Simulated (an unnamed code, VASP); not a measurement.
## Ru: VASP beside the unnamed code

```xyz
2
Lattice="2.8048 0.0000 0.0000 -1.4024 2.4290 0.0000 0.0000 0.0000 4.4055" Properties=species:S:1:pos:R:3 pbc="T T T"
Ru    0.0000    1.6193    1.1014
Ru    1.4024    0.8097    3.3041
```

Alike in both runs: task single point; functional BLYP; k mesh 21 × 21 × 12; occupations fermi-dirac, width 0.1 eV; no spin polarisation.

```csv
,VASP,unnamed code
version,VASP 6.6.1,unnamed code
potentials or method,"VASP PAW PBE potentials, release 64 (Ru_pv)","plane waves (420 eV) with PAW, scalar-relativistic"
plane-wave cutoff (eV),520,420
valence electrons in the cell,28,32
```

|  | VASP | unnamed code | unnamed code less VASP |
| --- | --- | --- | --- |
| pressure (GPa) | -9.0 | -9.5 | -0.53 |
| traceless stress, the component that is largest in VASP (GPa) | -0.09 | -0.12 | -0.035 |

VASP's potentials were made for PBE, not for BLYP. VASP's potentials hold 28 valence electrons a cell and the unnamed code's 32, so a difference there can come from the potentials and not from the codes.
